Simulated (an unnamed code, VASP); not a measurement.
**One calculation of FeGe, two programs**

```
Fe Ge
1.0
     4.55406    0.00000    0.00000
     0.00000    4.55406    0.00000
     0.00000    0.00000    4.55406
Fe Ge
4 4
Direct
  0.13458 0.13458 0.13458
  0.36542 0.86542 0.63458
  0.63458 0.36542 0.86542
  0.86542 0.63458 0.36542
  0.83870 0.83870 0.83870
  0.66130 0.16130 0.33870
  0.33870 0.66130 0.16130
  0.16130 0.33870 0.66130
```

Alike in both runs: functional r2SCAN; k mesh 10 × 10 × 10; occupations gaussian, width 0.03 eV; no spin polarisation.

The unnamed code relaxed the structure, and its values are those at the end. VASP's run is a single point on that final structure, the one shown.

```csv
,VASP,unnamed code
version,VASP 6.6.1,unnamed code
potentials or method,"VASP PAW PBE potentials, release 64 (Fe, Ge_d)","scalar-relativistic, plane waves, PAW"
plane-wave cutoff (eV),520,500
valence electrons in the cell,88,120
```

```tsv
	VASP	unnamed code	unnamed code less VASP
gap on the k mesh at the Fermi level (eV)	0.23	0.24	+0.009
least direct gap on the mesh (eV)	0.25	0.26	+0.009
pressure (GPa)	5.1	4.9	-0.24
rms of the force components (eV/Å)	0.015	0.001	-0.0137
```

VASP's potentials were made for PBE, not for r2SCAN. VASP's potentials hold 88 valence electrons a cell and the unnamed code's 120, so a difference there can come from the potentials and not from the codes. The unnamed code's warnings: stress scf threshold loose.

Run times:

|  | unnamed code | VASP |
| --- | --- | --- |
| wall time | 150 s | not given |
| run on | 4 threads | 1 core |
| processor | Arm Neoverse V1 | AMD EPYC 9R45 (Zen 5) |
| launch command | `dft run input.yaml --threads 4 --pin off --max-ram 10240MiB --backend cpu --events-out ev --progress --plain --runs-dir out` | `mpirun -np 1 vasp_std > vasp.out` |

Each time is that of a single run on a host shared with other jobs, which can slow it. The unnamed code's time covers its whole relaxation, of 4 steps. The unnamed code was a development build. These times show the scale of the cost.
